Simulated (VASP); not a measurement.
# Ag (Im-3m) in VASP: single point with PBE0

Aim: the single point of Ag with PBE0.

All numbers are computed with VASP 6.6.1; they aren't measurements. Logs are shortened: lines on timing, memory, paths and dates and some standing lists are left out, and cuts for length are marked.

### 1 The cell of the first run

It takes space group Im-3m (No. 229, cubic). The conventional cell has a = 3.383 Å, b = 3.383 Å, c = 3.383 Å, α = 90.00°, β = 90.00°, γ = 90.00°. Within 3.9 Å of Ag (site symmetry m-3m) lie 14 Ag at 2.93 to 3.38 Å.

This isn't the form of Ag at room conditions, which is fcc.

### 2 Single point, PBE0

File POSCAR:

```
Ag
1.0
   -1.6915080000      1.6915080000      1.6915080000
    1.6915080000     -1.6915080000      1.6915080000
    1.6915080000      1.6915080000     -1.6915080000
Ag
1
Direct
    0.0000000000      0.0000000000      0.0000000000
```

File INCAR.step1:

```
SYSTEM = Ag
  PREC = Accurate
  ENCUT = 400
  EDIFF = 1E-5
  ISMEAR = 0
  SIGMA = 0.0154
  LREAL = .FALSE.
  LASPH = .TRUE.
  NELM = 120
  ALGO = Normal
  ISIF = 2
  LWAVE = .TRUE.
  LCHARG = .FALSE.
  NBANDS = 12
  GGA = PE
  GGA_COMPAT = .FALSE.
```

File INCAR.step2:

```
SYSTEM = Ag
  PREC = Accurate
  ENCUT = 400
  EDIFF = 1E-6
  ISMEAR = 0
  SIGMA = 0.0154
  LREAL = .FALSE.
  LASPH = .TRUE.
  NELM = 120
  ALGO = Normal
  ISIF = 2
  LWAVE = .FALSE.
  LCHARG = .FALSE.
  GGA = PE
  LHFCALC = .TRUE.
  AEXX = 0.25
  PRECFOCK = Normal
  NBANDS = 12
  ISTART = 1
  GGA_COMPAT = .FALSE.
```

File KPOINTS:

```
Automatic mesh
0
G
  5 5 5
  0 0 0
```

Potentials or basis: VASP PAW PBE potentials, release 64 (Ag).

Launch:

```
cat potpaw_PBE.64/Ag/POTCAR > POTCAR
cp INCAR.step1 INCAR
mpirun -np 1 vasp_std > vasp.out
cp INCAR.step2 INCAR
mpirun -np 1 vasp_std > vasp.out
```

OUTCAR:

```text
SYSTEM = Ag
   PREC = Accurate
   ENCUT = 400
   EDIFF = 1E-6
   ISMEAR = 0
   LREAL = .FALSE.
   LASPH = .TRUE.
   NELM = 120
   ISIF = 2
   GGA = PE
   LHFCALC = .TRUE.
   AEXX = 0.25
   PRECFOCK = Normal
   ISTART = 1

 ion  position               nearest neighbor table
   1  0.000  0.000  0.000-

  LATTYP: Found a body centered cubic cell.
 ALAT       =     3.3830160000

  Lattice vectors:

 A1 = (  -1.6915080000,   1.6915080000,   1.6915080000)
 A2 = (   1.6915080000,  -1.6915080000,   1.6915080000)
 A3 = (   1.6915080000,   1.6915080000,  -1.6915080000)

Analysis of symmetry for initial positions (statically):
=====================================================================
 Subroutine PRICEL returns:
 Original cell was already a primitive cell.

 Routine SETGRP: Setting up the symmetry group for a
 body centered cubic supercell.

 Subroutine GETGRP returns: Found 48 space group operations
 (whereof 48 operations were pure point group operations)
 out of a pool of 48 trial point group operations.

The static configuration has the point symmetry O_h .

Analysis of symmetry for dynamics (positions and initial velocities):
=====================================================================
 Subroutine PRICEL returns:
 Original cell was already a primitive cell.

 Routine SETGRP: Setting up the symmetry group for a
 body centered cubic supercell.

 Subroutine GETGRP returns: Found 48 space group operations
 (whereof 48 operations were pure point group operations)
 out of a pool of 48 trial point group operations.

The dynamic configuration has the point symmetry O_h .

 Subroutine INISYM returns: Found 48 space group operations
 (whereof 48 operations are pure point group operations),
 and found     1 'primitive' translations

----------------------------------------------------------------------------------------

                                     Primitive cell

  volume of cell :      19.3590

  direct lattice vectors                    reciprocal lattice vectors
    -1.691508000  1.691508000  1.691508000     0.000000000  0.295594227  0.295594227
     1.691508000 -1.691508000  1.691508000     0.295594227  0.000000000  0.295594227
     1.691508000  1.691508000 -1.691508000     0.295594227  0.295594227  0.000000000

  length of vectors
     2.929777797  2.929777797  2.929777797     0.418033365  0.418033365  0.418033365

  position of ions in fractional coordinates (direct lattice)
     0.000000000  0.000000000  0.000000000

  ion indices of the primitive-cell ions
   primitive index   ion index
                 1           1

----------------------------------------------------------------------------------------

 KPOINTS: Automatic mesh

Automatic generation of k-mesh.
 Grid dimensions read from file:
 generate k-points for:    5    5    5

 Generating k-lattice:

  Cartesian coordinates                     Fractional coordinates (reciprocal lattice)
     0.000000000  0.059118845  0.059118845     0.200000000  0.000000000  0.000000000
     0.059118845  0.000000000  0.059118845     0.000000000  0.200000000  0.000000000
     0.059118845  0.059118845  0.000000000     0.000000000  0.000000000  0.200000000

  Length of vectors
     0.083606673  0.083606673  0.083606673

  Shift w.r.t. Gamma in fractional coordinates (k-lattice)
     0.000000000  0.000000000  0.000000000

 Subroutine IBZKPT returns following result:
 ===========================================

 Found     10 irreducible k-points:

 Following reciprocal coordinates:
            Coordinates               Weight
  0.000000  0.000000  0.000000      1.000000
  0.200000  0.000000  0.000000     12.000000
  0.400000  0.000000  0.000000     12.000000
  0.200000  0.200000  0.000000     24.000000
  0.400000  0.200000 -0.000000     24.000000
  0.200000  0.200000  0.200000      8.000000
 -0.200000  0.200000  0.200000      6.000000
 -0.400000  0.400000  0.200000     24.000000
 -0.400000 -0.400000  0.200000      8.000000
 -0.400000  0.400000  0.400000      6.000000
   k-points           NKPTS =     10   k-points in BZ     NKDIM =    125   number of bands    NBANDS=     12
   number of dos      NEDOS =    301   number of ions     NIONS =      1
   total plane-waves  NPLWV =   8000
   dimension x,y,z NGX =    20 NGY =   20 NGZ =   20
   dimension x,y,z NGXF=    40 NGYF=   40 NGZF=   40
   ions per type =               1
   NGX,Y,Z   is equivalent  to a cutoff of  11.35, 11.35, 11.35 a.u.
   NGXF,Y,Z  is equivalent  to a cutoff of  22.70, 22.70, 22.70 a.u.
 SYSTEM =  Ag
   PREC   = accura    normal or accurate (medium, high low for compatibility)
   ISTART =      1    job   : 0-new  1-cont  2-samecut
   ICHARG =      0    charge: 1-file 2-atom 10-const
   ISPIN  =      1    spin polarized calculation?
   LNONCOLLINEAR =      F non collinear calculations
   LSORBIT =      F    spin-orbit coupling
   LASPH  =      T    aspherical Exc in radial PAW
   ENCUT  =  400.0 eV  29.40 Ry    5.42 a.u.   4.78  4.78  4.78*2*pi/ulx,y,z
   NELM   =    120;   NELMIN=  2; NELMDL=  0     # of ELM steps
   EDIFF  = 0.1E-05   stopping-criterion for ELM
   LREAL  =      F    real-space projection
   EDIFFG = 0.1E-04   stopping-criterion for IOM
   NSW    =      0    number of steps for IOM
   IBRION =     -1    ionic relax: 0-MD 1-quasi-New 2-CG
   NFREE  =      0    steps in history (QN), initial steepest desc. (CG)
   ISIF   =      2    stress and relaxation
   ISYM   =      3    0-nonsym 1-usesym 2-fastsym
   POTIM  = 0.5000    time-step for ionic-motion
   TEBEG  =    0.0;   TEEND  =   0.0 temperature during run
   PSTRESS=    0.0 pullay stress
   NELECT =      11.0000    total number of electrons
   NUPDOWN=      -1.0000    fix difference up-down
   EMIN   =  10.00;   EMAX   =-10.00  energy-range for DOS
   EFERMI =   0.00;   METHOD = LEGACY
   ISMEAR =     0;   SIGMA  =   0.02  broadening in eV -4-tet -1-fermi 0-gaus
   EFERMI_NEDOS =   21; number of points for ismear=-14 and -15
   IALGO  =     38    algorithm
   IMIX   =      1    mixing-type and parameters
     AMIX     =   0.40;   BMIX     =  1.00
     AMIX_MAG =   1.60;   BMIX_MAG =  1.00
  volume/ion in A,a.u.               =      19.36       130.64
  Fermi-wavevector in a.u.,A,eV,Ry     =   1.355954  2.562382 25.015830  1.838612
  Thomas-Fermi vector in A             =   2.482998
   LORBIT       =      0    0 simple, 1 ext, 2 COOP (PROOUT), +10 PAW based schemes
   GGA     = PE    functional components
   LHFCALC =     T    Hartree Fock is set to
   PRECFOCK=normal    Normal, Fast or Accurate (Low or Medium for compatibility)
   ENCUT4O =  -1.0   cutoff for four orbital integrals eV
   NKREDX  =     1    reduce k-point grid by
   NKREDY  =     1    reduce k-point grid by
   NKREDZ  =     1    reduce k-point grid by
   AEXX    =    0.2500 exact exchange contribution
   HFSCREEN=    0.0000 screening length (either q_TF or 0.3 A-1)
   HFSCREENC=   0.0000 screening length for correlation (either q_TF or 0.3 A-1)
   ENCUTFOCK=  -1.0 apply spherical cutoff to Coloumb kernel
   IVDW    =     0    specifies the selected vdW correction
   LEPSILON=     F    determine dielectric tensor
   LRPA    =     F    only Hartree local field effects (RPA)
 non-spin polarized calculation
 Gauss-broadening in eV      SIGMA  =   0.02
  energy-cutoff  :      400.00
  volume of cell :       19.36
 maximum number of plane-waves:       369
  NGX = 16; NGY = 16; NGZ = 16

 number of electron      10.9999989 magnetization

 Free energy of the ion-electron system (eV)
  ---------------------------------------------------
  ext. energy  EPLUGINS =         0.00000000
  ---------------------------------------------------
  free energy    TOTEN  =        -3.01902014 eV

  energy without entropy =       -3.01753977  energy(sigma->0) =       -3.01827995

 E-fermi :   7.0917     XC(G=0):  -8.9860

 val. band max:        4.7573111050   @ k =   0.4000   0.0000   0.0000
 cond. band min:       7.0970262285   @ k =  -0.4000   0.4000   0.2000
 fundamental gap:      2.3397151234
 Fermi energy:         7.0917037249

 k-point     1 :       0.0000    0.0000    0.0000
  band No.  band energies     occupation
      1      -1.4973      2.00000
      2       0.4127      2.00000
      3       0.4127      2.00000
      4       0.4127      2.00000
      5       1.5357      2.00000
      6       1.5357      2.00000
      7      25.4469      0.00000
      8      25.4469      0.00000
      9      25.4469      0.00000
     10      30.4894      0.00000
     11      30.4894      0.00000
     12      30.4894      0.00000

 k-point     2 :       0.2000    0.0000    0.0000
  band No.  band energies     occupation
      1      -0.4773      2.00000
      2       0.1758      2.00000
      3       0.7540      2.00000
      4       1.0447      2.00000
      5       1.3850      2.00000
      6       1.5681      2.00000
      7      21.0197      0.00000
      8      23.8524      0.00000
      9      25.9111      0.00000
     10      26.1885      0.00000
     11      27.4088      0.00000
     12      28.8200      0.00000

 k-point     3 :       0.4000    0.0000    0.0000
  band No.  band energies     occupation
      1      -0.6550      2.00000
      2      -0.1877      2.00000
      3       1.4750      2.00000
      4       1.6512      2.00000
      5       2.2502      2.00000
      6       4.7573      2.00000
      7      13.3050      0.00000
      8      21.1469      0.00000
      9      22.1633      0.00000
     10      26.4948      0.00000
     11      27.5132      0.00000
     12      32.0511      0.00000
[... 76 lines left out ...]
 k-point     9 :      -0.4000   -0.4000    0.2000
  band No.  band energies     occupation
      1      -0.0959      2.00000
      2      -0.0959      2.00000
      3       0.6056      2.00000
      4       1.9761      2.00000
      5       1.9761      2.00000
      6      12.5532      0.00000
      7      12.5532      0.00000
      8      12.9417      0.00000
      9      23.9522      0.00000
     10      23.9522      0.00000
     11      25.0979      0.00000
     12      30.3852      0.00000

 k-point    10 :      -0.4000    0.4000    0.4000
  band No.  band energies     occupation
      1      -0.5817      2.00000
      2      -0.4905      2.00000
      3       1.8924      2.00000
      4       1.8924      2.00000
      5       2.0810      2.00000
      6      11.0152      0.00000
      7      15.4494      0.00000
      8      15.4494      0.00000
      9      19.8275      0.00000
     10      20.4115      0.00000
     11      23.9216      0.00000
     12      34.0771      0.00000

------------------------ aborting loop because EDIFF is reached ----------------------------------------

  FORCE on cell =-STRESS in cart. coord.  units (eV):
  Direction    XX          YY          ZZ          XY          YZ          ZX
  --------------------------------------------------------------------------------------
  -------------------------------------------------------------------------------------
  Total       -0.7924322     -0.7924322     -0.7924322      0.0000000      0.0000000     -0.0000000
  in kB      -65.5828863    -65.5828863    -65.5828863      0.0000000      0.0000000     -0.0000000
  external PRESSURE =     -65.5828863 kB  Pullay stress =       0.0000000 kB

 VOLUME and BASIS-vectors are now :
 -----------------------------------------------------------------------------
  energy-cutoff  :      400.00
  volume of cell :       19.36
      direct lattice vectors                 reciprocal lattice vectors
    -1.691508000  1.691508000  1.691508000     0.000000000  0.295594227  0.295594227
     1.691508000 -1.691508000  1.691508000     0.295594227  0.000000000  0.295594227
     1.691508000  1.691508000 -1.691508000     0.295594227  0.295594227  0.000000000

 POSITION                                       TOTAL-FORCE (eV/Angst)
 -----------------------------------------------------------------------------------
      0.00000      0.00000      0.00000         0.000000      0.000000      0.000000
 -----------------------------------------------------------------------------------
    total drift:                               -0.000000      0.000000      0.000000

  FREE ENERGIE OF THE ION-ELECTRON SYSTEM (eV)
  ---------------------------------------------------
  free  energy   TOTEN  =        -3.0190201391 eV

  energy  without entropy=       -3.0175397700  energy(sigma->0) =       -3.01827995
```

Run time: 99 s. Hardware: 1 thread of Intel Xeon (Emerald Rapids), shared host; peak memory 0.13 GiB.

What came out:

| Property | Result |
| --- | --- |
| Free energy | -3.0190 eV |
| Pressure | -6.6 GPa |
| Band gap on the k mesh | zero (an odd number of electrons rules out a gap without spin polarisation) |

Levels at points of the mesh, in eV from the Fermi level:
```
           k point  band 2  band 3  band 4  band 5  band 6  band 7  band 8  band 9
(0.00, 0.00, 0.00)   -6.68   -6.68   -6.68   -5.56   -5.56   18.36   18.36   18.36
```

Caveat: the k points lie up to 0.53 Å⁻¹ apart, too coarse for converged energies and pressures of a metal; the PAW data sets were made with another functional, which shifts forces and pressure a little.

The gap in the log of VASP goes by the Fermi energy; the results here count the filled bands.